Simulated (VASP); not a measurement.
A run of VASP 6.6.1 is set up as follows.

INCAR

```
SYSTEM = SiN
PREC = Accurate ; ENCUT = 600
EDIFF = 1E-6 ; ISMEAR = 0
SIGMA = 0.2 ; LREAL = .False.
LASPH = .True. ; NELM = 120
ALGO = Normal ; ISIF = 2
LWAVE = .False. ; LCHARG = .False.
GGA = PE ; NBANDS = 12
GGA_COMPAT = .False.
```

The input KPOINTS:

```
regular mesh
0
Gamma
  8 8 7
  0 0 0
```

POSCAR

```
SiN
1.0
    2.7490192188      0.0000000027      0.0000000000
   -1.3745096117      2.3807204776      0.0000000000
    0.0000000000      0.0000000000      2.6773024165
Si N
1 1
Direct
    0.0000000000      0.0000000000      0.0000000000
    0.3333333333      0.6666666667      0.5000000000
```

Potentials or basis: VASP PAW PBE potentials, release 64 (Si, N).

Command:

```bash
$ cat potpaw_PBE.64/Si/POTCAR potpaw_PBE.64/N/POTCAR > POTCAR
$ mpirun -np 1 vasp_std > vasp.out
```

Problem. What does it give for the pressure?

Solution. -0.4 GPa.

Stress tensor (GPa, compression positive):
```
-0.32  0.00  0.00
 0.00 -0.32  0.00
 0.00  0.00 -0.58
```

Run time: the PBE single point behind this (2 atoms in its input) took 15 s on one MPI rank of AMD EPYC 7R13. The host was shared, so the time is rough.
